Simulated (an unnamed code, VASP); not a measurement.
# One calculation of TaH3Br2, two programs

INCAR

```
  ALGO = Normal
  EDIFF = 1E-6
  ENCUT = 520
  GGA = PE
  ISIF = 2
  ISMEAR = 0
  ISPIN = 2
  LASPH = True
  LCHARG = False
  LMAXMIX = 4
  LORBIT = 11
  LREAL = False
  LWAVE = False
  MAGMOM = 1 0 0 0 0 0
  NBANDS = 27
  NELM = 150
  PREC = Accurate
  SIGMA = 0.1
```

The input KPOINTS:

```
k-points
0
Gamma
  6 6 6
```

File POSCAR:

```
TaH3Br2
1.0
    2.3513438446      1.3575490016      3.7422796689
   -2.3513438446      1.3575490016      3.7422796689
    0.0000000000     -2.7150980033      3.7422796689
Ta H Br
1 3 2
Direct
    0.0000000000      0.0000000000      0.0000000000
    0.0000000000      0.5000000000      0.0000000000
    0.5000000000      0.0000000000      0.0000000000
    0.0000000000      0.0000000000      0.5000000000
    0.6268644123      0.6268644123      0.6268644123
    0.3731355877      0.3731355877      0.3731355877
```

Input for the unnamed code:

```yaml
crystal:
  lattice:
    - [2.3513438446, 1.3575490016, 3.7422796689]
    - [-2.3513438446, 1.3575490016, 3.7422796689]
    - [0.0, -2.7150980033, 3.7422796689]
  atoms:
    - { symbol: Ta, position: [0.0, 0.0, 0.0], spin: 1.0 }
    - { symbol: H, position: [0.0, 0.5, 0.0] }
    - { symbol: H, position: [0.5, 0.0, 0.0] }
    - { symbol: H, position: [0.0, 0.0, 0.5] }
    - { symbol: Br, position: [0.6268644123, 0.6268644123, 0.6268644123] }
    - { symbol: Br, position: [0.3731355877, 0.3731355877, 0.3731355877] }
basis:
  ecutwfc: 420
kpoints:
  mp_grid: { grid: [6, 6, 6] }
hamiltonian:
  xc: pbe
scf:
  occupations: { method: gaussian, width: 0.1 }
  lower_state_search: "off"
output:
  forces: true
  stress: true
  eigenvalues: true
  populations: true
magnetization:
  spin_polarized: true
```

Change from the starting cell: species swapped into the Y2Al3Fe type (R-3m, No. 166).

Alike in both runs: task single point; functional PBE; k mesh 6 × 6 × 6; occupations gaussian, width 0.1 eV; collinear spin.

```csv
,VASP,unnamed code
version,VASP 6.6.1,unnamed code
potentials or method,"VASP PAW PBE potentials, release 64 (Ta_pv, H, Br)","scalar-relativistic, plane waves, PAW"
plane-wave cutoff (eV),520,420
valence electrons in the cell,28,30
```

|  | VASP | unnamed code | unnamed code less VASP |
| --- | --- | --- | --- |
| gap on the k mesh at the Fermi level (eV) | none | none | - |
| pressure (GPa) | 0.0 | 0.0 | -0.01 |
| traceless stress, the component that is largest in VASP (GPa) | -0.25 | -0.23 | +0.017 |
| rms of the force components (eV/Å) | 0.008 | 0.008 | -0.0008 |
| net moment per atom (μB) | 0.00 | 0.00 | 0.000 |

Atom by atom the forces differ by 0.001 eV/Å (rms over components). A gap of «none» marks a metal or a gap that the smearing closes. With one functional, cell and mesh, what is left measures potentials, basis and numerics. VASP's potentials hold 28 valence electrons a cell and the unnamed code's 30, so a difference there can come from the potentials and not from the codes. The unnamed code's warnings: seeded moment not kept.

Neither program's run includes spin-orbit coupling.

How long it took:

- unnamed code: 21 s of wall time on 1 thread of an Intel Xeon at 2.5 GHz (Skylake/Cascade Lake), started by `dft run input.yaml --threads 1 --pin off --max-ram 2560MiB --backend cpu --events-out ev --progress --plain --runs-dir out`.

Each run was timed once on a shared host, so it is rough. A run may also have computed things that aren't shown. The unnamed code was a development build.
